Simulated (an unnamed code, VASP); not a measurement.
## AlV3N4 in VASP and in the unnamed code

File INCAR:

```
PREC = Accurate ; ENCUT = 520
EDIFF = 1E-6 ; ISMEAR = 0
SIGMA = 0.1 ; LREAL = False
LASPH = True ; NELM = 150
ALGO = Normal ; ISIF = 2
LWAVE = False ; LCHARG = False
ISPIN = 2 ; MAGMOM = 0 2 2 2 0 0 0 0
LORBIT = 11 ; LMAXMIX = 4
GGA = PE ; NBANDS = 45
```

KPOINTS

```
regular mesh
0
Gamma
  6 6 6
```

POSCAR

```
AlV3N4
1.0
   -2.3080303200      2.3080303200      4.6160606500
    2.3080303200     -2.3080303200      4.6160606500
    2.3080303200      2.3080303200     -4.6160606500
Al V N
1 3 4
Direct
    0.0000000000      0.0000000000      0.0000000000
    0.7500000000      0.2500000000      0.5000000000
    0.5000000000      0.5000000000      0.0000000000
    0.2500000000      0.7500000000      0.5000000000
    0.0000000000      0.5000000000      0.5000000000
    0.7500000000      0.7500000000      0.0000000000
    0.5000000000      0.0000000000      0.5000000000
    0.2500000000      0.2500000000      0.0000000000
```

Input for the unnamed code:

```yaml
crystal:
  lattice:
    - [-2.30803032, 2.30803032, 4.61606065]
    - [2.30803032, -2.30803032, 4.61606065]
    - [2.30803032, 2.30803032, -4.61606065]
  atoms:
    - { symbol: Al, position: [0.0, 0.0, 0.0] }
    - { symbol: V, position: [0.75, 0.25, 0.5], spin: 2.0 }
    - { symbol: V, position: [0.5, 0.5, 0.0], spin: 2.0 }
    - { symbol: V, position: [0.25, 0.75, 0.5], spin: 2.0 }
    - { symbol: "N", position: [0.0, 0.5, 0.5] }
    - { symbol: "N", position: [0.75, 0.75, 0.0] }
    - { symbol: "N", position: [0.5, 0.0, 0.5] }
    - { symbol: "N", position: [0.25, 0.25, 0.0] }
basis:
  ecutwfc: 420
kpoints:
  mp_grid: { grid: [6, 6, 6] }
hamiltonian:
  xc: pbe
scf:
  occupations: { method: gaussian, width: 0.1 }
  lower_state_search: "off"
output:
  forces: true
  stress: true
  eigenvalues: true
  populations: true
magnetization:
  spin_polarized: true
```

Alike in both runs: task single point; functional PBE; k mesh 6 × 6 × 6; occupations gaussian, width 0.1 eV; collinear spin.

```csv
,VASP,unnamed code
version,VASP 6.6.1,unnamed code
potentials or method,"VASP PAW PBE potentials, release 64 (Al, V_sv, N)","scalar-relativistic, plane waves, PAW"
plane-wave cutoff (eV),520,420
valence electrons in the cell,62,62
```

The unnamed code gave:

- gap on the k mesh at the Fermi level (eV): none
- rms of the force components (eV/Å): 0.058
- net moment per atom (μB): 0.70
- size of the moment on the site where the two differ most (μB): 1.62

Q: Estimate VASP's values.

A: gap on the k mesh at the Fermi level (eV): none; rms of the force components (eV/Å): 0.060; net moment per atom (μB): 0.71; size of the moment on the site where the two differ most (μB): 1.81.

Site moments also hang on the region over which each program counts them. Atom by atom the forces differ by 0.002 eV/Å (rms over components). A gap of «none» marks a metal or a gap that the smearing closes. With one functional, cell and mesh, what is left measures potentials, basis and numerics.

Cost of the runs:

- unnamed code: 75 s of wall time on 1 thread of an Intel Xeon at 2.5 GHz (Skylake/Cascade Lake), started by `dft run input.yaml --threads 1 --pin off --max-ram 2560MiB --backend cpu --events-out ev --progress --plain --runs-dir out`.

Each time is that of a single run on a shared host, so it is rough. A run may also have computed things that aren't shown. The unnamed code was a development build.
